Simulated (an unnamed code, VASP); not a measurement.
One calculation of SrTi2O4, two programs

Contents of INCAR:

```
SYSTEM = SrTi2O4
ALGO = Normal ; EDIFF = 1E-6
EDIFFG = -0.08 ; ENCUT = 600
GGA = PE ; IBRION = 2
ISIF = 3 ; ISMEAR = 0
ISPIN = 2 ; LASPH = .TRUE.
LCHARG = .FALSE. ; LMAXMIX = 4
LORBIT = 11 ; LREAL = .FALSE.
LWAVE = .FALSE. ; MAGMOM = 0 1 1 0 0 0 0
NELM = 150 ; NSW = 36
PREC = Accurate ; SIGMA = 0.15
```

File KPOINTS:

```
k-points
0
G
  4 4 2
  0 0 0
```

Contents of POSCAR:

```
SrTi2O4
1.0
    3.7129705800      0.0000000000      0.0000000000
   -1.8564852900      3.2155268500      0.0000000000
    0.0000000000      0.0000000000      8.0043608900
Sr Ti O
1 2 4
Direct
    0.0000000000      0.0000000000      0.5000000000
    0.0000000000      0.0000000000      0.1396106100
    0.0000000000      0.0000000000      0.8603893900
    0.3333333300      0.6666666700      0.5000000000
    0.6666666700      0.3333333300      0.5000000000
    0.3333333300      0.6666666700      0.0000000000
    0.6666666700      0.3333333300      0.0000000000
```

Input for the unnamed code:

```yaml
crystal:
  lattice:
    - [3.71297058, 0.0, 0.0]
    - [-1.85648529, 3.21552685, 0.0]
    - [0.0, 0.0, 8.00436089]
  atoms:
    - { symbol: Sr, position: [0.0, 0.0, 0.5] }
    - { symbol: Ti, position: [0.0, 0.0, 0.13961061], spin: 1.0 }
    - { symbol: Ti, position: [0.0, 0.0, 0.86038939], spin: 1.0 }
    - { symbol: O, position: [0.33333333, 0.66666667, 0.5] }
    - { symbol: O, position: [0.66666667, 0.33333333, 0.5] }
    - { symbol: O, position: [0.33333333, 0.66666667, 0.0] }
    - { symbol: O, position: [0.66666667, 0.33333333, 0.0] }
basis:
  ecutwfc: 420
kpoints:
  mp_grid: { grid: [4, 4, 2] }
hamiltonian:
  xc: pbe
scf:
  occupations: { method: gaussian, width: 0.15 }
  lower_state_search: "off"
output:
  forces: true
  stress: true
  eigenvalues: true
  populations: true
magnetization:
  spin_polarized: true
relax:
  adjacent_minimum: "off"
  f_tol: 0.08
  max_steps: 16
  cell: { stress_tol: 0.8 }
```

Alike in both runs: task relaxation of cell and atoms; functional PBE; k mesh 4 × 4 × 2; occupations gaussian, width 0.15 eV; collinear spin.

```csv
,VASP,unnamed code
version,VASP 6.6.1,unnamed code
potentials or method,"VASP PAW PBE potentials, release 64 (Sr_sv, Ti_sv, O), cutoff 600 eV","scalar-relativistic, plane waves, PAW"
valence electrons in the cell,58,58
```

```tsv
	VASP	unnamed code	unnamed code less VASP
gap on the k mesh at the Fermi level, each at its own relaxed structure (eV)	none	none	-
net moment per atom (μB)	0.22	0.00	-0.220
size of the moment on the site where the two differ most (μB)	0.65	0.00	-0.652
relaxed volume (Å³/atom)	17.90	17.37	-0.521
relaxed length of the cell vector where the two differ most in proportion (Å)	9.181	9.063	-0.1176
```

The net moments are unlike, so the other rows may belong to different states. Site moments also hang on the region over which each program counts them. A gap of «none» marks a metal or a gap that the smearing closes. The unnamed code's warnings: seeded moment not kept.

The k mesh is coarse, so the values compare programs but aren't converged. Noted on VASP's run: the volume moved by over 15 %.

Wall times: PBE cell relaxation in the unnamed code, 26 s on one thread. They ran on Intel Xeon 6975P-C (Granite Rapids). Each time covers all that its run computed. The hosts were shared, so the times are rough. The unnamed code was a development build.
